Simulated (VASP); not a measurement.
The system is B3H4NO5.

```
B H N O
1.0
     4.88185   -4.40329    0.00000
     4.88185    4.40329    0.00000
    -2.15754    0.00000    8.97975
B H N O
12 16 4 20
Cartesian
  7.1945 0.0154 2.4003
  1.4904 0.0154 2.0896
  0.4116 -0.0154 6.5795
  6.1158 -0.0154 6.8902
  5.9217 2.1599 2.8629
  2.7633 2.1599 1.6269
  1.6845 -2.1599 6.1168
  4.8429 -2.1599 7.3528
  -0.2209 -0.3533 3.8895
  8.9059 -0.3533 0.6004
  7.8271 0.3533 5.0903
  -1.2997 0.3533 8.3793
  3.5968 -2.1747 0.9806
  5.0882 -2.1747 3.5093
  4.0094 2.1747 7.9991
  2.5180 2.1747 5.4705
  2.6693 -1.6269 8.9608
  3.8581 -1.6269 4.5088
  4.9369 1.6269 0.0189
  3.7481 1.6269 4.4710
  4.0331 -0.5623 1.1010
  4.6518 -0.5623 3.3888
  3.5730 0.5623 7.8787
  2.9544 0.5623 5.5909
  1.0605 -1.0840 8.7545
  5.4669 -1.0840 4.7151
  6.5457 1.0840 0.2252
  2.1392 1.0840 4.2646
  3.9491 -1.3520 0.4587
  4.7358 -1.3520 4.0311
  3.6570 1.3520 8.5210
  2.8704 1.3520 4.9486
  8.0906 0.0768 3.6255
  0.5943 0.0768 0.8643
  -0.4844 -0.0768 5.3542
  7.0118 -0.0768 8.1154
  7.9420 0.4849 1.2320
  0.7430 0.4849 3.2579
  -0.3358 -0.4849 7.7477
  6.8632 -0.4849 5.7219
  1.8988 -1.3766 2.2656
  6.7861 -1.3766 2.2243
  5.7073 1.3766 6.7141
  0.8201 1.3766 6.7555
  6.0162 0.8067 2.7004
  2.6687 0.8067 1.7895
  1.5899 -0.8067 6.2793
  4.9375 -0.8067 7.1903
  4.8797 2.6411 3.6395
  3.8052 2.6411 0.8503
  2.7264 -2.6411 5.3402
  3.8010 -2.6411 8.1294
```

Base run:

| Quantity | Value |
| --- | --- |
| Program | VASP 6.6.1 |
| Functional | PBE |
| Potentials or basis | VASP PAW PBE potentials, release 64 (B, H, N, O) |
| Cutoff | 520 eV |
| k mesh | 4 × 4 × 3 |
| Occupations | fermi-dirac, width 0.02 eV |
| Spin | no spin polarisation |

Its results: band gap on the k mesh 5.99 eV; pressure 4.7 GPa; largest force 0.302 eV/Å.

Question: The run is repeated on the same cell with these changes: functional from PBE to r2SCAN. What comes out?

Answer: Band gap on the k mesh 6.53 eV; pressure 0.2 GPa; largest force 0.019 eV/Å.

Caveats: the cell stands under pressure (at least some runs); the PAW data sets were made with another functional, which shifts forces and pressure a little (at least some runs).

A k mesh can miss the band edges.

Run times: of two timed runs behind this (inputs of 52 atoms), the shorter took 8.9 min of wall time and the longer 15 min, on one NVIDIA H100 GPU, with one MPI rank of Intel Xeon Platinum 8481C (Sapphire Rapids). Launch command: `mpirun -np 1 vasp_std > vasp.out`. The hosts and some GPUs were shared with other jobs.
